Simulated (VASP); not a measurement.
Wanted: the native input for a VASP 6.6.1 run.

- Task: single point
- Functional: r2SCAN
- Potentials or basis: VASP PAW PBE potentials, release 64 (Sr_sv, Zn)
- Cutoff: 550 eV
- k mesh: 4 × 4 × 4
- Occupations: fermi-dirac, width 0.1 eV
- Spin: no spin polarisation
- Dipole correction: no
- Further INCAR settings: ALGO = Normal; EDIFF = 1e-06; NBANDS = 29

Crystal: Sr3Zn.

```
Sr Zn
1.0
     5.47994    0.00000    0.00000
     0.00000    5.47994    0.00000
     0.00000    0.00000    5.47994
Sr Zn
3 1
Direct
  0.50000 0.00000 0.50000
  0.50000 0.50000 0.00000
  0.00000 0.50000 0.50000
  0.00000 0.00000 0.00000
```

These files were run (other wordings do the same):

POSCAR

```
Sr3Zn
1.0
    5.4799420000      0.0000000000      0.0000000000
    0.0000000000      5.4799420000      0.0000000000
    0.0000000000      0.0000000000      5.4799420000
Sr Zn
3 1
Direct
    0.5000000000      0.0000000000      0.5000000000
    0.5000000000      0.5000000000      0.0000000000
    0.0000000000      0.5000000000      0.5000000000
    0.0000000000      0.0000000000      0.0000000000
```

INCAR.step1

```
SYSTEM = Sr3Zn
ALGO     = Normal         ! electronic algorithm
EDIFF    = 1E-5           ! SCF threshold, eV
ENCUT    = 550            ! plane-wave cutoff, eV
GGA      = PE             ! functional
GGA_COMPAT= .False.      
ISMEAR   = -1             ! smearing method
LASPH    = .True.         ! aspherical terms in the spheres
LCHARG   = .False.        ! write CHGCAR
LREAL    = .False.        ! projectors in reciprocal space
LWAVE    = .True.         ! write WAVECAR
NBANDS   = 29             ! bands
NELM     = 120            ! most SCF steps
PREC     = Accurate       ! precision mode
SIGMA    = 0.1            ! smearing width, eV
```

INCAR.step2

```
SYSTEM = Sr3Zn
ALGO     = Normal         ! electronic algorithm
EDIFF    = 1E-6           ! SCF threshold, eV
ENCUT    = 550            ! plane-wave cutoff, eV
GGA_COMPAT= .False.      
ISIF     = 2              ! what is computed and relaxed
ISMEAR   = -1             ! smearing method
ISTART   = 1            
LASPH    = .True.         ! aspherical terms in the spheres
LCHARG   = .False.        ! write CHGCAR
LMIXTAU  = .True.       
LREAL    = .False.        ! projectors in reciprocal space
LWAVE    = .False.        ! write WAVECAR
METAGGA  = R2SCAN         ! meta-GGA
NBANDS   = 29             ! bands
NELM     = 120            ! most SCF steps
PREC     = Accurate       ! precision mode
SIGMA    = 0.1            ! smearing width, eV
```

KPOINTS

```
k-points
0
Gamma
  4 4 4
  0 0 0
```

Potentials or basis: VASP PAW PBE potentials, release 64 (Sr_sv, Zn).

Launch:

```bash
$ cat potpaw_PBE.64/Sr_sv/POTCAR potpaw_PBE.64/Zn/POTCAR > POTCAR
$ cp INCAR.step1 INCAR
$ mpirun -np 1 vasp_std > vasp.out
$ cp INCAR.step2 INCAR
$ mpirun -np 1 vasp_std > vasp.out
```

Results of the run:

```
Pressure               : -0.2 GPa
Band gap on the k mesh : zero (bands 21 and 22 overlap by 0.69 eV)
```

Caveat: the PAW data sets were made with another functional, which shifts forces and pressure a little.

Run time: 2.3 min on 1 thread of Intel(R) Xeon(R) Processor (Emerald Rapids), with other jobs on the host, peak memory 0.3 GiB.
